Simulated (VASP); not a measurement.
A run of VASP 6.6.1:

The input INCAR:

```
SYSTEM = SnTeS4
PREC     = Accurate       ! precision mode
ENCUT    = 500            ! plane-wave cutoff, eV
EDIFF    = 1E-6           ! SCF threshold, eV
ISMEAR   = 0              ! smearing method
SIGMA    = 0.15           ! smearing width, eV
LREAL    = .FALSE.        ! projectors in reciprocal space
LASPH    = .TRUE.         ! aspherical terms in the spheres
NELM     = 120            ! most SCF steps
ALGO     = Normal         ! electronic algorithm
ISIF     = 2              ! what is computed and relaxed
LWAVE    = .FALSE.        ! write WAVECAR
LCHARG   = .FALSE.        ! write CHGCAR
GGA      = PE             ! functional
NBANDS   = 31             ! bands
GGA_COMPAT= .FALSE.
```

KPOINTS

```
Automatic mesh
0
G
  2 2 3
  0 0 0
```

POSCAR

```
SnTeS4
1.0
    4.4169432823     -4.3828516066      0.0000000000
    4.4169432823      4.3828516066      0.0000000000
    0.0000000000      0.0000000000      3.9446725121
Sn Te S
1 1 4
Direct
    0.0000000000      0.0000000000      0.0000000000
    0.5000000000      0.5000000000      0.5000000000
    0.2989850175      0.2989850175      0.0000000000
    0.7010149825      0.7010149825      0.0000000000
    0.1914695574      0.8085304426      0.5000000000
    0.8085304426      0.1914695574      0.5000000000
```

Potentials or basis: VASP PAW PBE potentials, release 64 (Sn_d, Te, S).

Launch:

```console
$ cat potpaw_PBE.64/Sn_d/POTCAR potpaw_PBE.64/Te/POTCAR potpaw_PBE.64/S/POTCAR > POTCAR
$ mpirun -np 1 vasp_std > vasp.out
```

Hardware: 1 thread of Intel Xeon 8481C, on a shared host.

**Question.** Estimate the wall time of this run.

**Answer.** Wall time 52 s on 1 thread of Intel Xeon 8481C, with other jobs on the host, peak memory 0.25 GiB. Counts: scf iterations 15, k points 6.
